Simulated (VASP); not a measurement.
A run of VASP 6.6.1 is set up as follows.

File INCAR:

```
SYSTEM = BeTe
  PREC = Accurate
  ENCUT = 600
  EDIFF = 1E-6
  ISMEAR = 0
  SIGMA = 0.02
  LREAL = .False.
  LASPH = .True.
  NELM = 120
  ALGO = Normal
  ISIF = 2
  LWAVE = .False.
  LCHARG = .False.
  GGA = PS
  NBANDS = 11
  GGA_COMPAT = .False.
```

The input KPOINTS:

```
Automatic mesh
0
Gamma
  8 8 8
  0 0 0
```

The input POSCAR:

```
BeTe
1.0
   -0.0554000000      2.8052344000      2.8052344000
    2.7498344000      0.0000000000      2.7498344000
    2.7498344000      2.7498344000      0.0000000000
Be Te
1 1
Direct
   -0.0093793365      0.0031264455      0.0031264455
    0.7593793365      0.7468735545      0.7468735545
```

Potentials or basis: VASP PAW PBE potentials, release 64 (Be, Te).

Run with:

```bash
$ cat potpaw_PBE.64/Be/POTCAR potpaw_PBE.64/Te/POTCAR > POTCAR
$ mpirun -np 1 vasp_std > vasp.out
```

(1) Predict the band gap on the k mesh.

(2) Estimate the largest force.

## Answers

(1) 1.64 eV, indirect (least direct gap 3.00 eV).

(2) 0.539 eV/Å.

Caveat: the cell differs from its parent crystal (strained and its atoms moved); the PAW data sets were made with another functional, which shifts forces and pressure a little; spin-orbit coupling is left out, which moves the levels of the heavy elements.

The PBEsol single point behind this (2 atoms in its input) took 40 s on one MPI rank of Intel Xeon 8259CL. The host was shared, so the time is rough.
